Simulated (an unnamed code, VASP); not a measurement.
## One calculation of Sb, two programs

```
CELL_PARAMETERS angstrom
2.15060 1.24165 3.74400
-2.15060 1.24165 3.74400
0.00000 -2.48330 3.74400
ATOMIC_POSITIONS crystal
Sb 0.15585 0.25448 0.29059
Sb 0.76636 0.76636 0.76636
```

Alike in both runs: task single point; functional PBE; k mesh 12 × 12 × 12; occupations gaussian, width 0.15 eV; no spin polarisation.

|  | VASP | unnamed code |
| --- | --- | --- |
| version | VASP 6.6.1 | unnamed code |
| potentials or method | VASP PAW PBE potentials, release 64 (Sb) | scalar-relativistic, plane waves, PAW |
| plane-wave cutoff (eV) | 520 | 420 |
| valence electrons in the cell | 10 | 30 |

VASP gave:

- gap on the k mesh at the Fermi level (eV): none
- pressure (GPa): 4.7
- traceless stress, the component that is largest in VASP (GPa): 3.00
- rms of the force components (eV/Å): 0.712

Question: Which values does the unnamed code return?

Answer: gap on the k mesh at the Fermi level (eV): none; pressure (GPa): 4.6; traceless stress, the component that is largest in VASP (GPa): 2.92; rms of the force components (eV/Å): 0.676.

Atom by atom the forces differ by 0.037 eV/Å (rms over components). A gap of «none» marks a metal or a gap that the smearing closes. VASP's potentials hold 10 valence electrons a cell and the unnamed code's 30, so a difference there can come from the potentials and not from the codes.

Spin-orbit coupling is off throughout.

Run times:

- unnamed code: 41 s of wall time on 1 thread of an Arm Neoverse V2, started by `dft run input.yaml --threads 1 --pin off --max-ram 2560MiB --backend cpu --events-out ev --progress --plain --runs-dir out`.

Each time is that of a single run on a host shared with other jobs, which can slow it. A time includes anything else that the run computed. The unnamed code was a development build.
